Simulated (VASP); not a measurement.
# Co in VASP: settings compared

The runs below take Co through relaxation of cell and atoms, single point, with RPBE, PBE, PBEsol.

Program: VASP 6.6.1. These are calculated values, not measurements. Logs are shortened: lines on timing, memory, paths and dates and some standing lists are left out, and cuts for length are marked.

## (1) The cell of the first run

The structure is trigonal, space group P-3m1 (No. 164). The conventional cell has a = 2.487 Å, b = 2.487 Å, c = 4.063 Å, α = 90.00°, β = 90.00°, γ = 120.00°. Co (site symmetry 3m) has 12 Co at 2.42 to 2.55 Å within 3.2 Å.

## (2) Relaxation of cell and atoms, RPBE, collinear spin, ferromagnetic start

INCAR reads:

```
PREC = Accurate
ENCUT = 600
EDIFF = 1E-6
ISMEAR = -1
SIGMA = 0.05
LREAL = False
LASPH = True
NELM = 150
ALGO = Normal
ISIF = 3
LWAVE = False
LCHARG = False
ISPIN = 2
MAGMOM = 2 2
LORBIT = 11
LMAXMIX = 4
GGA = RP
IBRION = 2
NSW = 60
EDIFFG = -0.01
```

KPOINTS reads:

```
Automatic mesh
0
Gamma
  12 12 7
```

POSCAR reads:

```
Co
1.0
    2.4873648738      0.0000000000      0.0000000000
   -1.2436824369      2.1541211692      0.0000000000
    0.0000000000      0.0000000000      4.0632895034
Co
2
Direct
    0.3333333333      0.6666666667      0.7401390000
    0.6666666667      0.3333333333      0.2598610000
```

Potentials or basis: VASP PAW PBE potentials, release 64 (Co).

The run is started by

```console
> cat potpaw_PBE.64/Co/POTCAR > POTCAR
> mpirun -np 1 vasp_std > vasp.out
```

OUTCAR:

```text
PREC = Accurate
   ENCUT = 600
   EDIFF = 1E-6
   ISMEAR = -1
   LREAL = False
   LASPH = True
   NELM = 150
   ISIF = 3
   ISPIN = 2
   LORBIT = 11
   GGA = RP
   IBRION = 2
   NSW = 60
   EDIFFG = -0.01

 ion  position               nearest neighbor table
   1  0.333  0.667  0.740-   2 2.42   2 2.42   2 2.42   2 2.55   2 2.55   2 2.55
   2  0.667  0.333  0.260-   1 2.42   1 2.42   1 2.42   1 2.55   1 2.55   1 2.55

  LATTYP: Found a hexagonal cell.
 ALAT       =     2.4873648738
 C/A-ratio  =     1.6335719565

  Lattice vectors:

 A1 = (   2.4873648738,   0.0000000000,   0.0000000000)
 A2 = (  -1.2436824369,   2.1541211692,   0.0000000000)
 A3 = (   0.0000000000,   0.0000000000,   4.0632895034)

Analysis of symmetry for initial positions (statically):
=====================================================================
 Subroutine PRICEL returns:
 Original cell was already a primitive cell.

 Routine SETGRP: Setting up the symmetry group for a
 hexagonal supercell.

 Subroutine GETGRP returns: Found 12 space group operations
 (whereof 12 operations were pure point group operations)
 out of a pool of 24 trial point group operations.

The static configuration has the point symmetry D_3d.

Analysis of symmetry for dynamics (positions and initial velocities):
=====================================================================
 Subroutine PRICEL returns:
 Original cell was already a primitive cell.

 Routine SETGRP: Setting up the symmetry group for a
 hexagonal supercell.

 Subroutine GETGRP returns: Found 12 space group operations
 (whereof 12 operations were pure point group operations)
 out of a pool of 24 trial point group operations.

The dynamic configuration has the point symmetry D_3d.

Analysis of structural, dynamic, and magnetic symmetry:
=====================================================================
 Subroutine PRICEL returns:
 Original cell was already a primitive cell.

 Routine SETGRP: Setting up the symmetry group for a
 hexagonal supercell.

 Subroutine GETGRP returns: Found 12 space group operations
 (whereof 12 operations were pure point group operations)
 out of a pool of 24 trial point group operations.

The overall configuration has the point symmetry D_3d.

 Subroutine INISYM returns: Found 12 space group operations
 (whereof 12 operations are pure point group operations),
 and found     1 'primitive' translations

----------------------------------------------------------------------------------------

                                     Primitive cell

  volume of cell :      21.7715

  direct lattice vectors                    reciprocal lattice vectors
     2.487364874  0.000000000  0.000000000     0.402031889  0.232113220  0.000000000
    -1.243682437  2.154121169  0.000000000     0.000000000  0.464226439  0.000000000
     0.000000000  0.000000000  4.063289503     0.000000000  0.000000000  0.246106018

  length of vectors
     2.487364874  2.487364874  4.063289503     0.464226439  0.464226439  0.246106018

  position of ions in fractional coordinates (direct lattice)
     0.333333333  0.666666667  0.740139000
     0.666666667  0.333333333  0.259861000

  ion indices of the primitive-cell ions
   primitive index   ion index
                 1           1
                 2           2

----------------------------------------------------------------------------------------

 KPOINTS: Automatic mesh

Automatic generation of k-mesh.
 Grid dimensions read from file:
 generate k-points for:   12   12    7

 Generating k-lattice:

  Cartesian coordinates                     Fractional coordinates (reciprocal lattice)
     0.033502657  0.019342768  0.000000000     0.083333333  0.000000000  0.000000000
     0.000000000  0.038685537  0.000000000     0.000000000  0.083333333  0.000000000
     0.000000000  0.000000000  0.035158003     0.000000000  0.000000000  0.142857143

  Length of vectors
     0.038685537  0.038685537  0.035158003

  Shift w.r.t. Gamma in fractional coordinates (k-lattice)
     0.000000000  0.000000000  0.000000000

 Subroutine IBZKPT returns following result:
 ===========================================

 Found    112 irreducible k-points:

 Following reciprocal coordinates:
            Coordinates               Weight
  0.000000  0.000000  0.000000      1.000000
  0.083333  0.000000  0.000000      6.000000
  0.166667  0.000000  0.000000      6.000000
  0.250000  0.000000  0.000000      6.000000
  0.333333  0.000000  0.000000      6.000000
  0.416667  0.000000  0.000000      6.000000
[... 16 lines left out ...]
  0.166667  0.000000  0.142857      6.000000
  0.000000  0.166667  0.142857      6.000000
 [... further k-points ...]
   k-points           NKPTS =    112   k-points in BZ     NKDIM =    112   number of bands    NBANDS=     15
   number of dos      NEDOS =    301   number of ions     NIONS =      2
   total plane-waves  NPLWV =  12800
   dimension x,y,z NGX =    20 NGY =   20 NGZ =   32
   dimension x,y,z NGXF=    40 NGYF=   40 NGZF=   64
   ions per type =               2
   NGX,Y,Z   is equivalent  to a cutoff of  13.37, 13.37, 13.09 a.u.
   NGXF,Y,Z  is equivalent  to a cutoff of  26.73, 26.73, 26.19 a.u.
 SYSTEM =  unknown system
   PREC   = accura    normal or accurate (medium, high low for compatibility)
   ISTART =      0    job   : 0-new  1-cont  2-samecut
   ICHARG =      2    charge: 1-file 2-atom 10-const
   ISPIN  =      2    spin polarized calculation?
   LNONCOLLINEAR =      F non collinear calculations
   LSORBIT =      F    spin-orbit coupling
   LASPH  =      T    aspherical Exc in radial PAW
   ENCUT  =  600.0 eV  44.10 Ry    6.64 a.u.   4.97  4.97  8.12*2*pi/ulx,y,z
   NELM   =    150;   NELMIN=  2; NELMDL= -5     # of ELM steps
   EDIFF  = 0.1E-05   stopping-criterion for ELM
   LREAL  =      F    real-space projection
   EDIFFG = -.1E-01   stopping-criterion for IOM
   NSW    =     60    number of steps for IOM
   IBRION =      2    ionic relax: 0-MD 1-quasi-New 2-CG
   NFREE  =      1    steps in history (QN), initial steepest desc. (CG)
   ISIF   =      3    stress and relaxation
   ISYM   =      2    0-nonsym 1-usesym 2-fastsym
   POTIM  = 0.5000    time-step for ionic-motion
   TEBEG  =    0.0;   TEEND  =   0.0 temperature during run
   PSTRESS=    0.0 pullay stress
   NELECT =      18.0000    total number of electrons
   NUPDOWN=      -1.0000    fix difference up-down
   EMIN   =  10.00;   EMAX   =-10.00  energy-range for DOS
   EFERMI =   0.00;   METHOD = LEGACY
   ISMEAR =    -1;   SIGMA  =   0.05  broadening in eV -4-tet -1-fermi 0-gaus
   EFERMI_NEDOS =   21; number of points for ismear=-14 and -15
   IALGO  =     38    algorithm
   IMIX   =      4    mixing-type and parameters
     AMIX     =   0.40;   BMIX     =  1.00
     AMIX_MAG =   1.60;   BMIX_MAG =  1.00
  volume/ion in A,a.u.               =      10.89        73.46
  Fermi-wavevector in a.u.,A,eV,Ry     =   1.536514  2.903591 32.121660  2.360875
  Thomas-Fermi vector in A             =   2.643152
   LORBIT       =     11    0 simple, 1 ext, 2 COOP (PROOUT), +10 PAW based schemes
   GGA     = RP    functional components
   LHFCALC =     F    Hartree Fock is set to
   AEXX    =    0.0000 exact exchange contribution
   IVDW    =     0    specifies the selected vdW correction
   LEPSILON=     F    determine dielectric tensor
   LRPA    =     F    only Hartree local field effects (RPA)
 conjugate gradient relaxation of ions
 spin polarized calculation
  energy-cutoff  :      600.00
  volume of cell :       21.77
 maximum number of plane-waves:       756
   NGX =  9   NGY =  9   NGZ = 17

--------------------------------------- Ionic step        1  -------------------------------------------

 number of electron      17.9999997 magnetization       3.2844088

 Free energy of the ion-electron system (eV)
  ---------------------------------------------------
  ext. energy  EPLUGINS =         0.00000000
  ---------------------------------------------------
  free energy    TOTEN  =       -13.00470715 eV

  energy without entropy =      -12.99002783  energy(sigma->0) =      -12.99736749

------------------------ aborting loop because EDIFF is reached ----------------------------------------

  FORCE on cell =-STRESS in cart. coord.  units (eV):
  Direction    XX          YY          ZZ          XY          YZ          ZX
  --------------------------------------------------------------------------------------
  -------------------------------------------------------------------------------------
  Total        0.9371791      0.9371791      0.5469518      0.0000000      0.0000000      0.0000000
  in kB       68.9677034     68.9677034     40.2505903      0.0000000      0.0000000      0.0000000
  external PRESSURE =      59.3953323 kB  Pullay stress =       0.0000000 kB
[... 201 lines left out ...]
  energy  without entropy=      -13.0186340158  energy(sigma->0) =      -13.02623965

--------------------------------------- Ionic step        7  -------------------------------------------

 number of electron      17.9999995 magnetization       3.3042981

 E-fermi :   9.9990     XC(G=0): -13.1237

 val. band max:        9.9982690869   @ k =   0.4167   0.1667   0.4286
 cond. band min:       9.9995037378   @ k =   0.2500   0.1667   0.4286
 fundamental gap:      0.0012346509
 Fermi energy:         9.9989703275

 spin component 1

 k-point     1 :       0.0000    0.0000    0.0000
  band No.  band energies     occupation
      1       1.2875      1.00000
      2       4.9899      1.00000
      3       7.4006      1.00000
      4       7.4006      1.00000
      5       7.4013      1.00000
      6       7.6992      1.00000
      7       7.6992      1.00000
      8       8.0116      1.00000
      9       8.0116      1.00000
     10       9.0705      1.00000
     11       9.0705      1.00000
     12      10.0064      0.46306
     13      16.1620      0.00000
     14      31.6655      0.00000
     15      33.9834      0.00000
[... 883 lines left out ...]
  energy  without entropy=      -13.0186578075  energy(sigma->0) =      -13.02625987

--------------------------------------- Ionic step        8  -------------------------------------------

 number of electron      17.9999996 magnetization       3.3038487

 Free energy of the ion-electron system (eV)
  ---------------------------------------------------
  ext. energy  EPLUGINS =         0.00000000
  ---------------------------------------------------
  free energy    TOTEN  =       -13.03388825 eV

  energy without entropy =      -13.01863776  energy(sigma->0) =      -13.02626300

 E-fermi :  10.0133     XC(G=0): -13.1296

 val. band max:       10.0125160361   @ k =   0.4167   0.1667   0.4286
 cond. band min:      10.0145849160   @ k =  -0.1667   0.4167   0.4286
 fundamental gap:      0.0020688799
 Fermi energy:        10.0132929414

 spin component 1

 k-point     1 :       0.0000    0.0000    0.0000
  band No.  band energies     occupation
      1       1.2951      1.00000
      2       4.9976      1.00000
      3       7.4072      1.00000
      4       7.4137      1.00000
      5       7.4137      1.00000
      6       7.7114      1.00000
      7       7.7114      1.00000
      8       8.0289      1.00000
      9       8.0289      1.00000
     10       9.0844      1.00000
     11       9.0844      1.00000
     12      10.0041      0.54596
     13      16.1642      0.00000
     14      31.7057      0.00000
     15      34.0450      0.00000
[... 879 lines left out ...]
  FREE ENERGIE OF THE ION-ELECTRON SYSTEM (eV)
  ---------------------------------------------------
  free  energy   TOTEN  =       -13.0338882474 eV

  energy  without entropy=      -13.0186377568  energy(sigma->0) =      -13.02626300

 reached required accuracy - stopping structural energy minimisation

 total charge

# of ion       s       p       d       tot
------------------------------------------
    1        0.480   0.500   7.242   8.221
    2        0.480   0.500   7.242   8.221
--------------------------------------------------
tot          0.959   0.999  14.484  16.442

 magnetization (x)

# of ion       s       p       d       tot
------------------------------------------
    1       -0.015  -0.058   1.755   1.681
    2       -0.015  -0.058   1.755   1.681
--------------------------------------------------
tot         -0.031  -0.116   3.509   3.362
```

Run time: 4.2 min. Hardware: 1 thread of Intel Xeon 6975P-C, shared host; peak memory 0.21 GiB.

What came out:

```yaml
Free_energy: -13.0339 eV
Relaxed_volume: 11.15 Å³/atom
Relaxed_cell: a = 2.518 Å, b = 2.518 Å, c = 4.061 Å, α = 90.00°, β = 90.00°, γ = 120.00°
Space_group_after_relaxing_to_0.1_Å: P6_3/mmc (No. 194)
Energy_gained_by_relaxing: 14.6 meV/atom
Ionic_steps: 8
Pressure_after_relaxing: 0.0 GPa
Largest_force_after_relaxing: 0.004 eV/Å
Net_moment: 3.30 μB per cell
Site_moments: Co +1.68 μB
Valence_electrons_inside_the_program's_atomic_spheres: Co 8.22
```

Forces on the atoms (eV/Å):
```
Co   0.000  0.000 -0.004
Co   0.000  0.000  0.004
```

The path:
| step | energy change (eV) | largest force (eV/Å) | pressure (GPa) | volume (Å³) |
| --- | --- | --- | --- | --- |
| 1 | 0.0000 | 0.5033 | 5.94 | 21.77 |
| 2 | -0.0130 | 0.1117 | -5.78 | 23.07 |
| 3 | -0.0216 | 0.2307 | -1.55 | 22.54 |
| 4 | -0.0277 | 0.1154 | -0.41 | 22.37 |
| 5 | -0.0289 | 0.0342 | 0.50 | 22.26 |
| 6 | -0.0291 | 0.0027 | -0.25 | 22.35 |
| 7 | -0.0292 | 0.0038 | -0.16 | 22.33 |
| 8 | -0.0292 | 0.0035 | 0.05 | 22.31 |

Final structure:
```
Co
1.0
     2.51843    0.00000    0.00000
    -1.25922    2.18103    0.00000
     0.00000    0.00000    4.06128
Co
2
Cartesian
  0.0000 1.4540 3.0463
  1.2592 0.7270 1.0149
```

Caveat: the PAW data sets were made with another functional, which shifts forces and pressure a little.

[end of part 1 of 2]
